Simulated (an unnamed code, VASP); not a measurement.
**Cd in VASP and in the unnamed code**

```
CELL_PARAMETERS angstrom
3.00020 0.00000 0.00000
-1.50010 2.59825 0.00000
0.00000 0.00000 5.94038
ATOMIC_POSITIONS crystal
Cd 0.33333 0.66667 0.25000
Cd 0.66667 0.33333 0.75000
```

Alike in both runs: task single point; functional revPBE; k mesh 19 × 19 × 9; occupations fermi-dirac, width 0.1 eV; no spin polarisation.

```csv
,VASP,unnamed code
version,VASP 6.6.1,unnamed code
potentials or method,"VASP PAW PBE potentials, release 64 (Cd)","plane waves (420 eV) with PAW, scalar-relativistic"
plane-wave cutoff (eV),520,420
valence electrons in the cell,24,40
```

VASP gave:

```
pressure (GPa)                                                : 2.1
traceless stress, the component that is largest in VASP (GPa) : -1.21
```

Which values does the unnamed code return?

Pressure (GPa): 1.8; traceless stress, the component that is largest in VASP (GPa): -1.07.

VASP's potentials were made for PBE, not for revPBE. VASP's potentials hold 24 valence electrons a cell and the unnamed code's 40, so a difference there can come from the potentials and not from the codes.
